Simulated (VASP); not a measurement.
# Al4B3Sb (F-43m) in VASP: notebook

The runs below take Al4B3Sb through single point, relaxation of cell and atoms, with PBE.

All numbers are computed with VASP 6.6.1; they aren't measurements. Logs are shortened: lines on timing, memory, paths and dates and some standing lists are left out, and cuts for length are marked.

### Step 1. The cell of the first run

The structure is cubic, space group F-43m (No. 216). The conventional cell has a = 8.980 Å, b = 8.980 Å, c = 8.980 Å, α = 90.00°, β = 90.00°, γ = 90.00°. Within 2.6 Å of Al (site symmetry 3m) lie 2 B at 1.94 to 1.95 Å. Within 2.6 Å of B (site symmetry -43m) lie 4 Al at 1.95 Å. Within 2.6 Å of B (site symmetry -43m) lie 4 Al at 1.94 Å. B (site symmetry -43m) has 12 Al at 3.72 Å and 10 B at 3.89 to 4.49 Å and 4 Sb at 3.89 Å within 4.9 Å. Within 4.9 Å of Sb (site symmetry -43m) lie 12 Al at 3.72 Å and 14 B at 3.89 to 4.49 Å.

The cell was generated, and may not be a known phase.

### Step 2. Single point, PBE

File INCAR:

```
SYSTEM = Al4B3Sb
PREC = Accurate ; ENCUT = 500
EDIFF = 1E-6 ; ISMEAR = 0
SIGMA = 0.2 ; LREAL = .False.
LASPH = .True. ; NELM = 120
ALGO = Normal ; ISIF = 2
LWAVE = .False. ; LCHARG = .False.
GGA = PE ; NBANDS = 23
GGA_COMPAT = .False.
```

File KPOINTS:

```
Automatic mesh
0
Gamma
  4 4 4
  0 0 0
```

File POSCAR:

```
Al4B3Sb
1.0
    0.0000000000      4.4901742826      4.4901742826
    4.4901742826      0.0000000000      4.4901742826
    4.4901742826      4.4901742826      0.0000000000
Al B Sb
4 3 1
Direct
    0.1246195264      0.1246195264      0.1246195264
    0.1246195264      0.1246195264      0.6261414207
    0.1246195264      0.6261414207      0.1246195264
    0.6261414207      0.1246195264      0.1246195264
    0.2500000000      0.2500000000      0.2500000000
    0.0000000000      0.0000000000      0.0000000000
    0.7500000000      0.7500000000      0.7500000000
    0.5000000000      0.5000000000      0.5000000000
```

Potentials or basis: VASP PAW PBE potentials, release 64 (Al, B, Sb).

Launch:

```console
$ cat potpaw_PBE.64/Al/POTCAR potpaw_PBE.64/B/POTCAR potpaw_PBE.64/Sb/POTCAR > POTCAR
$ mpirun -np 1 vasp_std > vasp.out
```

OUTCAR:

```text
SYSTEM = Al4B3Sb
   PREC = Accurate
   ENCUT = 500
   EDIFF = 1E-6
   ISMEAR = 0
   LREAL = .False.
   LASPH = .True.
   NELM = 120
   ISIF = 2
   GGA = PE

 ion  position               nearest neighbor table
   1  0.125  0.125  0.125-   6 1.94   5 1.95   4 3.17   2 3.17   3 3.17   2 3.18   4 3.18   3 3.18

   2  0.125  0.125  0.626-   6 1.94   5 1.95   4 3.17   1 3.17   3 3.17   3 3.18   4 3.18   1 3.18

   3  0.125  0.626  0.125-   6 1.94   5 1.95   4 3.17   1 3.17   2 3.17   4 3.18   2 3.18   1 3.18

   4  0.626  0.125  0.125-   6 1.94   5 1.95   3 3.17   1 3.17   2 3.17   3 3.18   2 3.18   1 3.18

   5  0.250  0.250  0.250-   2 1.95   3 1.95   4 1.95   1 1.95
   6  0.000  0.000  0.000-   1 1.94   2 1.94   3 1.94   4 1.94
   7  0.750  0.750  0.750-
   8  0.500  0.500  0.500-

  LATTYP: Found a face centered cubic cell.
 ALAT       =     8.9803485652

  Lattice vectors:

 A1 = (   0.0000000000,   4.4901742826,   4.4901742826)
 A2 = (   4.4901742826,   0.0000000000,   4.4901742826)
 A3 = (   4.4901742826,   4.4901742826,   0.0000000000)

Analysis of symmetry for initial positions (statically):
=====================================================================
 Subroutine PRICEL returns:
 Original cell was already a primitive cell.

 Routine SETGRP: Setting up the symmetry group for a
 face centered cubic supercell.

 Subroutine GETGRP returns: Found 24 space group operations
 (whereof 24 operations were pure point group operations)
 out of a pool of 48 trial point group operations.

The static configuration has the point symmetry T_d .

Analysis of symmetry for dynamics (positions and initial velocities):
=====================================================================
 Subroutine PRICEL returns:
 Original cell was already a primitive cell.

 Routine SETGRP: Setting up the symmetry group for a
 face centered cubic supercell.

 Subroutine GETGRP returns: Found 24 space group operations
 (whereof 24 operations were pure point group operations)
 out of a pool of 48 trial point group operations.

The dynamic configuration has the point symmetry T_d .

 Subroutine INISYM returns: Found 24 space group operations
 (whereof 24 operations are pure point group operations),
 and found     1 'primitive' translations

----------------------------------------------------------------------------------------

                                     Primitive cell

  volume of cell :     181.0588

  direct lattice vectors                    reciprocal lattice vectors
     0.000000000  4.490174283  4.490174283    -0.111354252  0.111354252  0.111354252
     4.490174283  0.000000000  4.490174283     0.111354252 -0.111354252  0.111354252
     4.490174283  4.490174283  0.000000000     0.111354252  0.111354252 -0.111354252

  length of vectors
     6.350065368  6.350065368  6.350065368     0.192871223  0.192871223  0.192871223

  position of ions in fractional coordinates (direct lattice)
     0.124619526  0.124619526  0.124619526
     0.124619526  0.124619526  0.626141421
     0.124619526  0.626141421  0.124619526
     0.626141421  0.124619526  0.124619526
     0.250000000  0.250000000  0.250000000
     0.000000000  0.000000000  0.000000000
     0.750000000  0.750000000  0.750000000
     0.500000000  0.500000000  0.500000000

  ion indices of the primitive-cell ions
   primitive index   ion index
                 1           1
                 2           2
                 3           3
                 4           4
                 5           5
                 6           6
                 7           7
                 8           8

----------------------------------------------------------------------------------------

 KPOINTS: Automatic mesh

Automatic generation of k-mesh.
 Grid dimensions read from file:
 generate k-points for:    4    4    4

 Generating k-lattice:

  Cartesian coordinates                     Fractional coordinates (reciprocal lattice)
    -0.027838563  0.027838563  0.027838563     0.250000000  0.000000000  0.000000000
     0.027838563 -0.027838563  0.027838563     0.000000000  0.250000000  0.000000000
     0.027838563  0.027838563 -0.027838563     0.000000000  0.000000000  0.250000000

  Length of vectors
     0.048217806  0.048217806  0.048217806

  Shift w.r.t. Gamma in fractional coordinates (k-lattice)
     0.000000000  0.000000000  0.000000000

 Subroutine IBZKPT returns following result:
 ===========================================

 Found      8 irreducible k-points:

 Following reciprocal coordinates:
            Coordinates               Weight
  0.000000  0.000000  0.000000      1.000000
  0.250000  0.000000  0.000000      8.000000
  0.500000  0.000000  0.000000      4.000000
  0.250000  0.250000  0.000000      6.000000
  0.500000  0.250000  0.000000     24.000000
 -0.250000  0.250000  0.000000     12.000000
  0.500000  0.500000  0.000000      3.000000
 -0.250000  0.500000  0.250000      6.000000
[... 36 lines left out ...]
   IMIX   =      4    mixing-type and parameters
     AMIX     =   0.40;   BMIX     =  1.00
     AMIX_MAG =   1.60;   BMIX_MAG =  1.00
  volume/ion in A,a.u.               =      22.63       152.73
  Fermi-wavevector in a.u.,A,eV,Ry     =   0.857287  1.620037  9.999472  0.734940
  Thomas-Fermi vector in A             =   1.974317
   LORBIT       =      0    0 simple, 1 ext, 2 COOP (PROOUT), +10 PAW based schemes
   GGA     = PE    functional components
   LHFCALC =     F    Hartree Fock is set to
   AEXX    =    0.0000 exact exchange contribution
   IVDW    =     0    specifies the selected vdW correction
   LEPSILON=     F    determine dielectric tensor
   LRPA    =     F    only Hartree local field effects (RPA)
 non-spin polarized calculation
 Gauss-broadening in eV      SIGMA  =   0.20
  energy-cutoff  :      500.00
  volume of cell :      181.06
 maximum number of plane-waves:      4645
 NGX is ok and might be reduce to    48

 number of electron      25.9999999 magnetization

 Free energy of the ion-electron system (eV)
  ---------------------------------------------------
  ext. energy  EPLUGINS =         0.00000000
  ---------------------------------------------------
  free energy    TOTEN  =       -30.11666742 eV

  energy without entropy =      -30.08334860  energy(sigma->0) =      -30.10000801

 E-fermi :   3.3850     XC(G=0):  -8.5481

 val. band max:        3.3093739196   @ k =   0.5000   0.5000   0.0000
 cond. band min:       3.3867518254   @ k =   0.2500   0.2500   0.0000
 fundamental gap:      0.0773779057
 Fermi energy:         3.3850218355

 k-point     1 :       0.0000    0.0000    0.0000
  band No.  band energies     occupation
      1      -6.6512      2.00000
      2      -4.4309      2.00000
      3      -3.9554      2.00000
      4      -1.5562      2.00000
      5      -1.0713      2.00000
      6      -1.0713      2.00000
[... 15 lines left out ...]
     22       8.4549      0.00000
     23       9.1012      0.00000

 k-point     2 :       0.2500    0.0000    0.0000
  band No.  band energies     occupation
      1      -6.4116      2.00000
      2      -4.7057      2.00000
      3      -4.2319      2.00000
      4      -1.8296      2.00000
      5      -1.2496      2.00000
      6      -1.2496      2.00000
[... 15 lines left out ...]
     22       7.7969      0.00000
     23       8.3945      0.00000

 k-point     3 :       0.5000    0.0000    0.0000
  band No.  band energies     occupation
      1      -5.9657      2.00000
      2      -5.2856      2.00000
      3      -4.3905      2.00000
      4      -2.0825      2.00000
      5      -1.3746      2.00000
      6      -1.3746      2.00000
[... 15 lines left out ...]
     22       7.7058      0.00000
     23       7.7059      0.00000
[... 79 lines left out ...]
 k-point     7 :       0.5000    0.5000    0.0000
  band No.  band energies     occupation
      1      -5.5452      2.00000
      2      -5.4219      2.00000
      3      -4.7482      2.00000
      4      -2.2324      2.00000
      5      -1.8322      2.00000
      6      -1.8322      2.00000
[... 15 lines left out ...]
     22       6.8403      0.00000
     23       7.7788      0.00000

 k-point     8 :      -0.2500    0.5000    0.2500
  band No.  band energies     occupation
      1      -5.4630      2.00000
      2      -5.4133      2.00000
      3      -4.9069      2.00000
      4      -2.6033      2.00000
      5      -1.3511      2.00000
      6      -1.0263      2.00000
[... 15 lines left out ...]
     22       7.1610      0.00000
     23       7.2519      0.00000

------------------------ aborting loop because EDIFF is reached ----------------------------------------

  FORCE on cell =-STRESS in cart. coord.  units (eV):
  Direction    XX          YY          ZZ          XY          YZ          ZX
  --------------------------------------------------------------------------------------
  -------------------------------------------------------------------------------------
  Total        0.6196727      0.6196727      0.6196727      0.0000000     -0.0000000      0.0000000
  in kB        5.4834429      5.4834429      5.4834429      0.0000000     -0.0000000      0.0000000
  external PRESSURE =       5.4834429 kB  Pullay stress =       0.0000000 kB

 VOLUME and BASIS-vectors are now :
 -----------------------------------------------------------------------------
  energy-cutoff  :      500.00
  volume of cell :      181.06
      direct lattice vectors                 reciprocal lattice vectors
     0.000000000  4.490174283  4.490174283    -0.111354252  0.111354252  0.111354252
     4.490174283  0.000000000  4.490174283     0.111354252 -0.111354252  0.111354252
     4.490174283  4.490174283  0.000000000     0.111354252  0.111354252 -0.111354252

 POSITION                                       TOTAL-FORCE (eV/Angst)
 -----------------------------------------------------------------------------------
      1.11913      1.11913      1.11913         0.074184      0.074184      0.074184
      3.37105      3.37105      1.11913        -0.074184     -0.074184      0.074184
      3.37105      1.11913      3.37105        -0.074184      0.074184     -0.074184
      1.11913      3.37105      3.37105         0.074184     -0.074184     -0.074184
      2.24509      2.24509      2.24509        -0.000000     -0.000000     -0.000000
      0.00000      0.00000      0.00000        -0.000000     -0.000000     -0.000000
      6.73526      6.73526      6.73526        -0.000000     -0.000000     -0.000000
      4.49017      4.49017      4.49017        -0.000000     -0.000000     -0.000000
 -----------------------------------------------------------------------------------
    total drift:                               -0.000000     -0.000000     -0.000000

  FREE ENERGIE OF THE ION-ELECTRON SYSTEM (eV)
  ---------------------------------------------------
  free  energy   TOTEN  =       -30.1166674187 eV

  energy  without entropy=      -30.0833486043  energy(sigma->0) =      -30.10000801
```

It took 70 s on 1 thread of Intel Xeon 8481C, shared host; peak memory 0.32 GiB.

What came out:

* Free energy: -30.1167 eV
* Pressure: 0.5 GPa
* Largest force: 0.128 eV/Å
* Band gap on the k mesh: 0.08 eV (least direct gap 0.44 eV)

Forces on the atoms (eV/Å):
```
Al   0.074  0.074  0.074
Al  -0.074 -0.074  0.074
Al  -0.074  0.074 -0.074
Al   0.074 -0.074 -0.074
B    0.000  0.000  0.000
B    0.000  0.000  0.000
B    0.000  0.000  0.000
Sb   0.000  0.000  0.000
```

Caveat: spin-orbit coupling is left out, which moves the levels of the heavy elements.

### Step 3. Single point, PBE

This run uses another cell than the first one, of 22.85 Å³/atom.

File INCAR:

```
SYSTEM = Al4B3Sb
PREC     = Accurate       ! precision mode
ENCUT    = 500            ! plane-wave cutoff, eV
EDIFF    = 1E-6           ! SCF threshold, eV
ISMEAR   = 0              ! smearing method
SIGMA    = 0.2            ! smearing width, eV
LREAL    = .FALSE.        ! projectors in reciprocal space
LASPH    = .TRUE.         ! aspherical terms in the spheres
NELM     = 120            ! most SCF steps
ALGO     = Normal         ! electronic algorithm
ISIF     = 2              ! what is computed and relaxed
LWAVE    = .FALSE.        ! write WAVECAR
LCHARG   = .TRUE.         ! write CHGCAR
GGA      = PE             ! functional
LELF     = .TRUE.         ! ELF
LVHAR    = .TRUE.       
NBANDS   = 23             ! bands
GGA_COMPAT= .FALSE.
```

File KPOINTS:

```
Automatic mesh
0
G
  4 4 4
  0 0 0
```

File POSCAR:

```
Al4B3Sb
1.0
    0.0000000000      4.5044351533      4.5044351533
    4.5044351533      0.0000000000      4.5044351533
    4.5044351533      4.5044351533      0.0000000000
Al B Sb
4 3 1
Direct
    0.3751112996      0.3751112996      0.3751112996
    0.3751112996      0.3751112996      0.8746661011
    0.3751112996      0.8746661011      0.3751112996
    0.8746661011      0.3751112996      0.3751112996
    0.2500000000      0.2500000000      0.2500000000
    0.5000000000      0.5000000000      0.5000000000
    0.7500000000      0.7500000000      0.7500000000
    0.0000000000      0.0000000000      0.0000000000
```

Potentials or basis: VASP PAW PBE potentials, release 64 (Al, B, Sb).

Launch:

```console
$ cat potpaw_PBE.64/Al/POTCAR potpaw_PBE.64/B/POTCAR potpaw_PBE.64/Sb/POTCAR > POTCAR
$ mpirun -np 1 vasp_std > vasp.out
```

It took 56 s on 1 thread of Intel Xeon (Emerald Rapids), shared host; peak memory 0.32 GiB.

The run converged. Its results:

| Item | Value |
| --- | --- |
| Free energy | -30.1213 eV |
| Pressure | 0.1 GPa |
| Band gap on the k mesh | 0.07 eV (least direct gap 0.43 eV) |

Levels at points of the mesh, in eV from the valence-band top:
```tsv
k point	band 11	band 12	band 13	band 14	band 15	band 16
(0.00, 0.00, 0.00)	-0.79	-0.79	-0.79	0.43	0.43	1.04
(0.50, 0.00, 0.00)	-0.87	-0.87	-0.33	0.48	0.48	1.29
(0.50, 0.50, 0.00)	-0.47	-0.47	0.00	0.59	1.31	1.31
```

Caveat: spin-orbit coupling is left out, which moves the levels of the heavy elements.

### Step 4. Relaxation of cell and atoms, PBE

This run uses another cell than the first one, of 15.08 Å³/atom.

File INCAR:

```
SYSTEM = Al4B3Sb
PREC = Accurate ; ENCUT = 500
EDIFF = 1E-7 ; ISMEAR = 0
SIGMA = 0.2 ; LREAL = .FALSE.
LASPH = .TRUE. ; NELM = 120
ALGO = Normal ; ISIF = 3
LWAVE = .FALSE. ; LCHARG = .FALSE.
GGA = PE ; IBRION = 2
NSW = 36 ; EDIFFG = -0.08
GGA_COMPAT = .FALSE. ; NELMIN = 4
```

KPOINTS is that of step 3.

File POSCAR:

```
Al4B3Sb
1.0
    0.0000000000      3.9215032500      3.9215032500
    3.9215032500      0.0000000000      3.9215032500
    3.9215032500      3.9215032500      0.0000000000
Al B Sb
4 3 1
Direct
    0.3831653300      0.3831653300      0.3831653300
    0.3831653300      0.3831653300      0.8505040000
    0.3831653300      0.8505040000      0.3831653300
    0.8505040000      0.3831653300      0.3831653300
    0.2500000000      0.2500000000      0.2500000000
    0.5000000000      0.5000000000      0.5000000000
    0.7500000000      0.7500000000      0.7500000000
    0.0000000000      0.0000000000      0.0000000000
```

Launch:

```console
$ cat potpaw_PBE.64/Al/POTCAR potpaw_PBE.64/B/POTCAR potpaw_PBE.64/Sb/POTCAR > POTCAR
$ mpirun -np 1 vasp_std > vasp.out
```

It took 2.7 min on 1 thread of Intel Xeon 8481C, shared host; peak memory 0.25 GiB.

The run converged. Its results:

```
Free energy                           : -30.1126 eV
Relaxed volume                        : 22.88 Å³/atom
Relaxed cell                          : a = 6.373 Å, b = 6.373 Å, c = 6.373 Å, α = 60.00°, β = 60.00°, γ = 60.00°
Space group after relaxing (to 0.1 Å) : F-43m (No. 216)
Energy gained by relaxing             : 980.8 meV/atom
Ionic steps                           : 10
Pressure after relaxing               : 0.0 GPa
Band gap on the k mesh                : 0.07 eV (least direct gap 0.43 eV)
```

Forces on the atoms (eV/Å):
```
Al   0.001  0.001  0.001
Al  -0.001 -0.001  0.001
Al  -0.001  0.001 -0.001
Al   0.001 -0.001 -0.001
B    0.000  0.000  0.000
B    0.000  0.000  0.000
B    0.000  0.000  0.000
Sb   0.000  0.000  0.000
```

Step by step:
```
step  energy change (eV)  largest force (eV/Å)  pressure (GPa)  volume (Å³)
   1              0.0000                8.4988           46.33       120.61
   2             -1.0656                9.7104            3.53       213.85
   3             -5.8704                5.2534           12.48       155.73
   4             -7.2382                0.4646           -5.42       213.58
   5             -7.7665                0.8112           -1.48       189.63
   6             -7.7673                0.8678           -1.30       188.86
   7             -7.7669                0.9211           -1.13       188.16
   8             -7.8436                0.1033            0.45       181.36
   9             -7.8437                0.1378            0.39       181.62
  10             -7.8466                0.0021            0.01       183.01
```

Final structure:
```
CELL_PARAMETERS angstrom
0.00000 4.50625 4.50625
4.50625 0.00000 4.50625
4.50625 4.50625 0.00000
ATOMIC_POSITIONS crystal
Al 0.37511 0.37511 0.37511
Al 0.37511 0.37511 0.87468
Al 0.37511 0.87468 0.37511
Al 0.87468 0.37511 0.37511
B 0.25000 0.25000 0.25000
B 0.50000 0.50000 0.50000
B 0.75000 0.75000 0.75000
Sb 0.00000 0.00000 0.00000
```

Levels at points of the mesh, in eV from the valence-band top:
```csv
k point,band 11,band 12,band 13,band 14,band 15,band 16
"(0.00, 0.00, 0.00)",-0.78,-0.78,-0.78,0.43,0.43,1.04
"(0.50, 0.00, 0.00)",-0.87,-0.87,-0.33,0.48,0.48,1.28
"(0.50, 0.50, 0.00)",-0.47,-0.47,0.00,0.58,1.31,1.31
```

Caveat: the volume moved by over 15 % at a fixed basis, so the end points are rough; spin-orbit coupling is left out, which moves the levels of the heavy elements.

### Step 5. Summary

```tsv
task	cell	gap on the mesh (eV)	pressure (GPa)
single point	a = 6.350 Å, angles 60.0°, 8 atoms, atomic positions A	0.08	0.5
single point	a = 6.370 Å, angles 60.0°, 8 atoms, atomic positions B	0.07	0.1
relaxation of cell and atoms	relaxed from a = 5.546 Å, angles 60.0°, 8 atoms, atomic positions C	0.07	0.0
```

Alike in all rows: level PBE; potentials or basis VASP PAW PBE potentials, release 64 (Al, B, Sb); no spin polarisation; k mesh 4 × 4 × 4; cutoff (eV) 500; smearing gaussian 0.2 eV.

Caveats: spin-orbit coupling is left out, which moves the levels of the heavy elements; the volume moved by over 15 % at a fixed basis, so the end points are rough (at least some runs).

Total energies depend on the potentials used, so only differences within one code and one set of settings carry meaning.
